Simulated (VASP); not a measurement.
# HfN (Fm-3m) in VASP: notebook

HfN is run at these levels: PBE+D3(BJ); tasks: relaxation of cell and atoms, single point.

All numbers are computed with VASP 6.6.1; they aren't measurements. Logs are shortened: lines on timing, memory, paths and dates and some standing lists are left out, and cuts for length are marked.

## (1) The cell of the first run

Symmetry: Fm-3m, No. 225, cubic system. Conventional cell: a = 4.500 Å, b = 4.500 Å, c = 4.500 Å, α = 90.00°, β = 90.00°, γ = 90.00°. Within 3.0 Å of Hf (site symmetry m-3m) lie 6 N at 2.25 Å. N (site symmetry m-3m) has 6 Hf at 2.25 Å within 3.0 Å.

## (2) Relaxation of cell and atoms, PBE+D3(BJ)

Contents of INCAR:

```
SYSTEM = HfN
PREC     = Accurate       ! precision mode
ENCUT    = 600            ! plane-wave cutoff, eV
EDIFF    = 1E-7           ! SCF threshold, eV
ISMEAR   = 0              ! smearing method
SIGMA    = 0.1            ! smearing width, eV
LREAL    = .FALSE.        ! projectors in reciprocal space
LASPH    = .TRUE.         ! aspherical terms in the spheres
NELM     = 120            ! most SCF steps
ALGO     = Normal         ! electronic algorithm
ISIF     = 3              ! what is computed and relaxed
LWAVE    = .FALSE.        ! write WAVECAR
LCHARG   = .FALSE.        ! write CHGCAR
GGA      = PE             ! functional
IVDW     = 12             ! dispersion correction
IBRION   = 2              ! ionic algorithm
NSW      = 100            ! ionic steps
EDIFFG   = -0.002         ! ionic threshold
GGA_COMPAT= .FALSE.      
NELMIN   = 4
```

Contents of KPOINTS:

```
Automatic mesh
0
G
  16 16 16
  0 0 0
```

Contents of POSCAR:

```
HfN
1.0
    0.0000000000      2.2500000000      2.2500000000
    2.2500000000      0.0000000000      2.2500000000
    2.2500000000      2.2500000000      0.0000000000
Hf N
1 1
Direct
    0.0000000000      0.0000000000      0.0000000000
    0.5000000000      0.5000000000      0.5000000000
```

Potentials or basis: VASP PAW PBE potentials, release 64 (Hf_pv, N).

Started as:

```
$ cat potpaw_PBE.64/Hf_pv/POTCAR potpaw_PBE.64/N/POTCAR > POTCAR
$ mpirun -np 1 vasp_std > vasp.out
```

OUTCAR:

```text
SYSTEM = HfN
   PREC = Accurate
   ENCUT = 600
   EDIFF = 1E-7
   ISMEAR = 0
   LREAL = .FALSE.
   LASPH = .TRUE.
   NELM = 120
   ISIF = 3
   GGA = PE
   IVDW = 12
   IBRION = 2
   NSW = 100
   EDIFFG = -0.002
   NELMIN = 4
 IVDW          = 12

 ion  position               nearest neighbor table
   1  0.000  0.000  0.000-   2 2.25   2 2.25   2 2.25   2 2.25   2 2.25   2 2.25
   2  0.500  0.500  0.500-   1 2.25   1 2.25   1 2.25   1 2.25   1 2.25   1 2.25

  LATTYP: Found a face centered cubic cell.
 ALAT       =     4.5000000000

  Lattice vectors:

 A1 = (   0.0000000000,   2.2500000000,   2.2500000000)
 A2 = (   2.2500000000,   0.0000000000,   2.2500000000)
 A3 = (   2.2500000000,   2.2500000000,   0.0000000000)

Analysis of symmetry for initial positions (statically):
=====================================================================
 Subroutine PRICEL returns:
 Original cell was already a primitive cell.

 Routine SETGRP: Setting up the symmetry group for a
 face centered cubic supercell.

 Subroutine GETGRP returns: Found 48 space group operations
 (whereof 48 operations were pure point group operations)
 out of a pool of 48 trial point group operations.

The static configuration has the point symmetry O_h .

Analysis of symmetry for dynamics (positions and initial velocities):
=====================================================================
 Subroutine PRICEL returns:
 Original cell was already a primitive cell.

 Routine SETGRP: Setting up the symmetry group for a
 face centered cubic supercell.

 Subroutine GETGRP returns: Found 48 space group operations
 (whereof 48 operations were pure point group operations)
 out of a pool of 48 trial point group operations.

The dynamic configuration has the point symmetry O_h .

 Subroutine INISYM returns: Found 48 space group operations
 (whereof 48 operations are pure point group operations),
 and found     1 'primitive' translations

----------------------------------------------------------------------------------------

                                     Primitive cell

  volume of cell :      22.7812

  direct lattice vectors                    reciprocal lattice vectors
     0.000000000  2.250000000  2.250000000    -0.222222222  0.222222222  0.222222222
     2.250000000  0.000000000  2.250000000     0.222222222 -0.222222222  0.222222222
     2.250000000  2.250000000  0.000000000     0.222222222  0.222222222 -0.222222222

  length of vectors
     3.181980515  3.181980515  3.181980515     0.384900179  0.384900179  0.384900179

  position of ions in fractional coordinates (direct lattice)
     0.000000000  0.000000000  0.000000000
     0.500000000  0.500000000  0.500000000

  ion indices of the primitive-cell ions
   primitive index   ion index
                 1           1
                 2           2

----------------------------------------------------------------------------------------

 KPOINTS: Automatic mesh

Automatic generation of k-mesh.
 Grid dimensions read from file:
 generate k-points for:   16   16   16

 Generating k-lattice:

  Cartesian coordinates                     Fractional coordinates (reciprocal lattice)
    -0.013888889  0.013888889  0.013888889     0.062500000  0.000000000  0.000000000
     0.013888889 -0.013888889  0.013888889     0.000000000  0.062500000  0.000000000
     0.013888889  0.013888889 -0.013888889     0.000000000  0.000000000  0.062500000

  Length of vectors
     0.024056261  0.024056261  0.024056261

  Shift w.r.t. Gamma in fractional coordinates (k-lattice)
     0.000000000  0.000000000  0.000000000

 Subroutine IBZKPT returns following result:
 ===========================================

 Found    145 irreducible k-points:

 Following reciprocal coordinates:
            Coordinates               Weight
  0.000000  0.000000  0.000000      1.000000
  0.062500  0.000000  0.000000      8.000000
  0.125000  0.000000  0.000000      8.000000
  0.187500  0.000000  0.000000      8.000000
  0.250000  0.000000  0.000000      8.000000
  0.312500  0.000000  0.000000      8.000000
[... 16 lines left out ...]
 -0.125000  0.062500  0.000000     24.000000
 -0.062500  0.062500  0.000000     12.000000
 [... further k-points ...]
   k-points           NKPTS =    145   k-points in BZ     NKDIM =    145   number of bands    NBANDS=     11
   number of dos      NEDOS =    301   number of ions     NIONS =      2
   total plane-waves  NPLWV =  21952
   dimension x,y,z NGX =    28 NGY =   28 NGZ =   28
   dimension x,y,z NGXF=    56 NGYF=   56 NGZF=   56
   ions per type =               1   1
   NGX,Y,Z   is equivalent  to a cutoff of  14.63, 14.63, 14.63 a.u.
   NGXF,Y,Z  is equivalent  to a cutoff of  29.26, 29.26, 29.26 a.u.
 SYSTEM =  HfN
   PREC   = accura    normal or accurate (medium, high low for compatibility)
   ISTART =      0    job   : 0-new  1-cont  2-samecut
   ICHARG =      2    charge: 1-file 2-atom 10-const
   ISPIN  =      1    spin polarized calculation?
   LNONCOLLINEAR =      F non collinear calculations
   LSORBIT =      F    spin-orbit coupling
   LASPH  =      T    aspherical Exc in radial PAW
   ENCUT  =  600.0 eV  44.10 Ry    6.64 a.u.   6.36  6.36  6.36*2*pi/ulx,y,z
   NELM   =    120;   NELMIN=  4; NELMDL= -5     # of ELM steps
   EDIFF  = 0.1E-06   stopping-criterion for ELM
   LREAL  =      F    real-space projection
   EDIFFG = -.2E-02   stopping-criterion for IOM
   NSW    =    100    number of steps for IOM
   IBRION =      2    ionic relax: 0-MD 1-quasi-New 2-CG
   NFREE  =      1    steps in history (QN), initial steepest desc. (CG)
   ISIF   =      3    stress and relaxation
   ISYM   =      2    0-nonsym 1-usesym 2-fastsym
   POTIM  = 0.5000    time-step for ionic-motion
   TEBEG  =    0.0;   TEEND  =   0.0 temperature during run
   PSTRESS=    0.0 pullay stress
   NELECT =      15.0000    total number of electrons
   NUPDOWN=      -1.0000    fix difference up-down
   EMIN   =  10.00;   EMAX   =-10.00  energy-range for DOS
   EFERMI =   0.00;   METHOD = LEGACY
   ISMEAR =     0;   SIGMA  =   0.10  broadening in eV -4-tet -1-fermi 0-gaus
   EFERMI_NEDOS =   21; number of points for ismear=-14 and -15
   IALGO  =     38    algorithm
   IMIX   =      4    mixing-type and parameters
     AMIX     =   0.40;   BMIX     =  1.00
     AMIX_MAG =   1.60;   BMIX_MAG =  1.00
  volume/ion in A,a.u.               =      11.39        76.87
  Fermi-wavevector in a.u.,A,eV,Ry     =   1.424228  2.691400 27.598388  2.028424
  Thomas-Fermi vector in A             =   2.544741
   LORBIT       =      0    0 simple, 1 ext, 2 COOP (PROOUT), +10 PAW based schemes
   GGA     = PE    functional components
   LHFCALC =     F    Hartree Fock is set to
   AEXX    =    0.0000 exact exchange contribution
   IVDW    =    12    specifies the selected vdW correction
   LEPSILON=     F    determine dielectric tensor
   LRPA    =     F    only Hartree local field effects (RPA)
 conjugate gradient relaxation of ions
 non-spin polarized calculation
 Gauss-broadening in eV      SIGMA  =   0.10
  energy-cutoff  :      600.00
  volume of cell :       22.78
 maximum number of plane-waves:       778
 NGX is ok and might be reduce to    28

--------------------------------------- Ionic step        1  -------------------------------------------

 number of electron      15.0000002 magnetization

 Free energy of the ion-electron system (eV)
  ---------------------------------------------------
  ext. energy  EPLUGINS =         0.00000000
  ---------------------------------------------------
  free energy    TOTEN  =       -21.75123194 eV

  energy without entropy =      -21.74831647  energy(sigma->0) =      -21.74977421

------------------------ aborting loop because EDIFF is reached ----------------------------------------

 Edisp (eV)   -0.78213

 E8    (eV) :    -0.3670

  FORCE on cell =-STRESS in cart. coord.  units (eV):
  Direction    XX          YY          ZZ          XY          YZ          ZX
  --------------------------------------------------------------------------------------
  -------------------------------------------------------------------------------------
  Total       0.09113     0.09113     0.09113     0.00000     0.00000     0.00000
  in kB       6.40890     6.40890     6.40890     0.00000     0.00000     0.00000
  external pressure =        6.41 kB  Pullay stress =        0.00 kB
[... 61 lines left out ...]
  energy  without entropy=      -22.5301531855  energy(sigma->0) =      -22.53161528

--------------------------------------- Ionic step        3  -------------------------------------------

 number of electron      15.0000002 magnetization

 Free energy of the ion-electron system (eV)
  ---------------------------------------------------
  ext. energy  EPLUGINS =         0.00000000
  ---------------------------------------------------
  free energy    TOTEN  =       -21.75313302 eV

  energy without entropy =      -21.75021465  energy(sigma->0) =      -21.75167383

 E-fermi :   8.4744     XC(G=0): -12.7840

 val. band max:        8.4560560430   @ k =  -0.4375   0.3125   0.1250
 cond. band min:       8.4744990040   @ k =  -0.1250   0.0625   0.0000
 fundamental gap:      0.0184429610
 Fermi energy:         8.4744306223

 k-point     1 :       0.0000    0.0000    0.0000
  band No.  band energies     occupation
      1     -22.6417      2.00000
      2     -22.6417      2.00000
      3     -22.6417      2.00000
      4      -9.0965      2.00000
      5       5.4328      2.00000
      6       5.4328      2.00000
      7       5.4328      2.00000
      8       8.1207      2.00000
      9       8.1207      2.00000
     10       8.1207      2.00000
     11      10.3632      0.00000
[... 309 lines left out ...]
 k-point    24 :      -0.0625    0.0625    0.0000
  band No.  band energies     occupation
      1     -22.7416      2.00000
      2     -22.6666      2.00000
      3     -22.6436      2.00000
      4      -8.8560      2.00000
      5       4.4101      2.00000
      6       4.7613      2.00000
      7       5.0798      2.00000
      8       8.2858      1.99236
      9       8.2968      1.98799
     10       8.7428      0.00015
     11      10.5825      0.00000

 [... further k-points ...]

------------------------ aborting loop because EDIFF is reached ----------------------------------------

 Edisp (eV)   -0.78033

 E8    (eV) :    -0.3661

  FORCE on cell =-STRESS in cart. coord.  units (eV):
  Direction    XX          YY          ZZ          XY          YZ          ZX
  --------------------------------------------------------------------------------------
  -------------------------------------------------------------------------------------
  Total       0.00171     0.00171     0.00171    -0.00000     0.00000    -0.00000
  in kB       0.12001     0.12001     0.12001    -0.00000     0.00000    -0.00000
  external pressure =        0.12 kB  Pullay stress =        0.00 kB
[... 17 lines left out ...]
  FREE ENERGIE OF THE ION-ELECTRON SYSTEM (eV)
  ---------------------------------------------------
  free  energy   TOTEN  =       -22.5334632650 eV

  energy  without entropy=      -22.5305448959  energy(sigma->0) =      -22.53200408

 reached required accuracy - stopping structural energy minimisation
```

It took 70 s on 1 thread of Intel Xeon (Emerald Rapids), shared host; peak memory 0.21 GiB.

What came out:

| Quantity | Value |
| --- | --- |
| Free energy | -22.5335 eV |
| Relaxed volume | 11.42 Å³/atom |
| Relaxed cell | a = 3.184 Å, b = 3.184 Å, c = 3.184 Å, α = 60.00°, β = 60.00°, γ = 60.00° |
| Space group after relaxing (to 0.1 Å) | Fm-3m (No. 225) |
| Energy gained by relaxing | 0.0 meV/atom |
| Ionic steps | 3 |
| Pressure after relaxing | 0.0 GPa |
| Band gap on the k mesh | zero (an odd number of electrons rules out a gap without spin polarisation) |
| Dispersion energy per atom | -0.390 eV |

Final structure:
```xyz
2
Lattice="0.0000 2.2517 2.2517 2.2517 0.0000 2.2517 2.2517 2.2517 0.0000" Properties=species:S:1:pos:R:3 pbc="T T T"
Hf    0.0000    0.0000    0.0000
N     2.2517    2.2517    2.2517
```

Levels at points of the mesh, in eV from the Fermi level:
| k point | band 5 | band 6 | band 7 | band 8 | band 9 | band 10 | band 11 |
| --- | --- | --- | --- | --- | --- | --- | --- |
| (0.00, 0.00, 0.00) | -3.04 | -3.04 | -3.04 | -0.35 | -0.35 | -0.35 | 1.89 |
| (0.50, 0.00, 0.00) | -8.95 | -6.24 | -6.24 | 3.32 | 3.75 | 3.75 | 4.48 |
| (0.50, 0.50, 0.00) | -5.41 | -3.85 | -3.70 | -3.70 | 4.15 | 5.60 | 5.60 |

Caveat: spin-orbit coupling is left out, which moves the levels of the heavy elements; an odd number of electrons without spin polarisation forces a metal; a magnetic or distorted state may lie lower.

## (3) Single point, PBE+D3(BJ)

Contents of INCAR:

```
ALGO     = Normal         # electronic algorithm
EDIFF    = 1E-6           # SCF threshold, eV
ENCUT    = 600            # plane-wave cutoff, eV
GGA      = PE             # functional
GGA_COMPAT= False        
ISIF     = 2              # what is computed and relaxed
ISMEAR   = 0              # smearing method
IVDW     = 12             # dispersion correction
LASPH    = True           # aspherical terms in the spheres
LCHARG   = False          # write CHGCAR
LREAL    = False          # projectors in reciprocal space
LWAVE    = False          # write WAVECAR
NBANDS   = 14             # bands
NELM     = 120            # most SCF steps
PREC     = Accurate       # precision mode
SIGMA    = 0.1            # smearing width, eV
```

Contents of KPOINTS:

```
k-points
0
Gamma
  8 8 8
```

POSCAR is that of step 2.

Potentials or basis: VASP PAW PBE potentials, release 64 (Hf_pv, N).

Started as:

```
$ cat potpaw_PBE.64/Hf_pv/POTCAR potpaw_PBE.64/N/POTCAR > POTCAR
$ mpirun -np 1 vasp_std > vasp.out
```

Run time: 24 s. Hardware: 1 thread of Intel Xeon (Emerald Rapids), shared host; peak memory 0.17 GiB.

The run converged. Its results:

```yaml
Free_energy: -22.5168 eV
Pressure: 0.9 GPa
Band_gap_on_the_k_mesh: zero (an odd number of electrons rules out a gap without spin polarisation)
Dispersion_energy_per_atom: -0.391 eV
```

Levels at points of the mesh, in eV from the Fermi level:
```csv
k point,band 5,band 6,band 7,band 8,band 9,band 10,band 11,band 12
"(0.00, 0.00, 0.00)",-3.03,-3.03,-3.03,-0.35,-0.35,-0.35,1.92,2.00
"(0.50, 0.00, 0.00)",-8.95,-6.23,-6.23,3.34,3.77,3.77,4.50,8.99
"(0.50, 0.50, 0.00)",-5.40,-3.86,-3.69,-3.69,4.16,5.62,5.62,5.74
```

Caveat: spin-orbit coupling is left out, which moves the levels of the heavy elements; an odd number of electrons without spin polarisation forces a metal; a magnetic or distorted state may lie lower.

The gap in the log of VASP goes by the Fermi energy; the results here count the filled bands.